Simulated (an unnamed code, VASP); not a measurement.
# TiO2: VASP beside the unnamed code

The input INCAR:

```
SYSTEM = TiO2
PREC = Accurate
ENCUT = 600
EDIFF = 1E-7
ISMEAR = -1
SIGMA = 0.05
LREAL = .FALSE.
LASPH = .TRUE.
NELM = 60
ALGO = Normal
ISIF = 3
LWAVE = .FALSE.
LCHARG = .FALSE.
GGA = PS
IVDW = 13
IBRION = 2
NSW = 60
EDIFFG = -0.01
```

File KPOINTS:

```
regular mesh
0
G
  10 10 10
  0 0 0
```

Contents of POSCAR:

```
TiO2
1.0
   -1.8921000000      1.8921000000      4.7573000000
    1.8921000000     -1.8921000000      4.7573000000
    1.8921000000      1.8921000000     -4.7573000000
Ti O
2 4
Direct
    0.7500000000      0.2500000000      0.5000000000
    0.0000000000      0.0000000000      0.0000000000
    0.7919000000      0.7919000000      0.0000000000
    0.5419000000      0.0419000000      0.5000000000
    0.9581000000      0.4581000000      0.5000000000
    0.2081000000      0.2081000000      0.0000000000
```

The input input.yaml:

```yaml
crystal:
  lattice:
    - [-1.8921, 1.8921, 4.7573]
    - [1.8921, -1.8921, 4.7573]
    - [1.8921, 1.8921, -4.7573]
  atoms:
    - { symbol: Ti, position: [0.75, 0.25, 0.5] }
    - { symbol: Ti, position: [0.0, 0.0, 0.0] }
    - { symbol: O, position: [0.7919, 0.7919, 0.0] }
    - { symbol: O, position: [0.5419, 0.0419, 0.5] }
    - { symbol: O, position: [0.9581, 0.4581, 0.5] }
    - { symbol: O, position: [0.2081, 0.2081, 0.0] }
hamiltonian:
  xc: pbesol
  pseudopotentials: { kind: paw }
  dispersion: d4
kpoints:
  mp_grid: { grid: [10, 10, 10] }
scf:
  occupations: { method: fermi_dirac, width: 0.05 }
output:
  forces: true
  stress: true
  write_density: true
  write_potential: true
  elf: true
  volumetric_format: npy
relax:
  f_tol: 0.01
  max_steps: 40
  cell: { stress_tol: 0.05 }
```

Alike in both runs: task relaxation of cell and atoms; functional PBEsol; dispersion D4; k mesh 10 × 10 × 10; occupations fermi-dirac, width 0.05 eV; no spin polarisation.

```csv
,VASP,unnamed code
version,VASP 6.6.1,unnamed code
potentials or method,"VASP PAW PBE potentials, release 64 (Ti_sv, O)",unnamed-code PAW
plane-wave cutoff (eV),600,420
valence electrons in the cell,48,48
```

The unnamed code gave:

| Property | Result |
| --- | --- |
| gap on the k mesh at the Fermi level, each at its own relaxed structure (eV) | 2.12 |
| relaxed volume (Å³/atom) | 11.20 |
| relaxed length of the cell vector where the two differ most in proportion (Å) | 5.445 |

**Question.** What did VASP give for the same quantities?

**Answer.** gap on the k mesh at the Fermi level, each at its own relaxed structure (eV): 2.09; relaxed volume (Å³/atom): 11.22; relaxed length of the cell vector where the two differ most in proportion (Å): 5.445.

VASP's potentials were made for PBE, not for PBEsol.

Noted on the unnamed code's run: the plane-wave basis is chosen anew once the cell has moved, so the energies of steps on either side of that aren't comparable.

Cost of the runs:

|  | VASP | unnamed code |
| --- | --- | --- |
| wall time | not given | 101 s |
| run on | 1 core | 2 threads |
| processor | AMD EPYC 9R45 (Zen 5) | Intel Xeon at 2.5 GHz (Skylake/Cascade Lake) |
| launch command | `mpirun -np 1 vasp_std > vasp.out` | `dft run input.yaml --threads 2 --pin off --max-ram 5632MiB --backend cpu --events-out ev --progress --plain --runs-dir out` |

Each time is that of a single run on a host shared with other jobs, which can slow it. The unnamed code's time covers its whole relaxation, of 8 steps. The unnamed code was a development build. These times show the scale of the cost.
